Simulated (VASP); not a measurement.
## Ga3S2: single point with PBE

The system is Ga3S2.

```
Ga S
1.0
     5.52052    0.00000    0.00000
    -2.76026    4.78091    0.00000
     0.00000    0.00000    4.88559
Ga S
3 2
Direct
  0.50000 0.00000 0.00000
  0.00000 0.50000 0.00000
  0.50000 0.50000 0.00000
  0.00000 0.00000 0.50000
  0.00000 0.00000 0.00000
```

The cell was generated, and may not be a known phase.

* Program: VASP 6.6.1
* Task: single point
* Functional: PBE
* Potentials or basis: VASP PAW PBE potentials, release 64 (Ga_d, S)
* Cutoff: 500 eV
* k mesh: 3 × 3 × 4
* Occupations: gaussian, width 0.2 eV
* Spin: no spin polarisation
* Dipole correction: no
* Further INCAR settings: ALGO = Normal; EDIFF = 1e-06; NBANDS = 34

```yaml
Pressure: 0.1 GPa
Band_gap_on_the_k_mesh: zero (an odd number of electrons rules out a gap without spin polarisation)
```

Stress tensor (GPa, compression positive):
```
0.06 0.00 0.00
0.00 0.06 0.00
0.00 0.00 0.26
```

Levels at points of the mesh, in eV from the Fermi level:
```tsv
k point	band 23	band 24	band 25	band 26	band 27	band 28	band 29	band 30
(0.00, 0.00, 0.00)	-3.46	-3.29	-0.83	-0.83	0.20	4.00	4.06	4.06
(0.00, 0.00, 0.50)	-3.19	-2.11	-1.90	-1.90	-0.99	-0.90	2.61	2.61
```

It took 47 s on 1 thread of Intel Xeon 8481C, on a shared host, peak memory 0.23 GiB.

Caveat: the k points lie up to 0.44 Å⁻¹ apart, too coarse for converged energies and pressures of a metal.
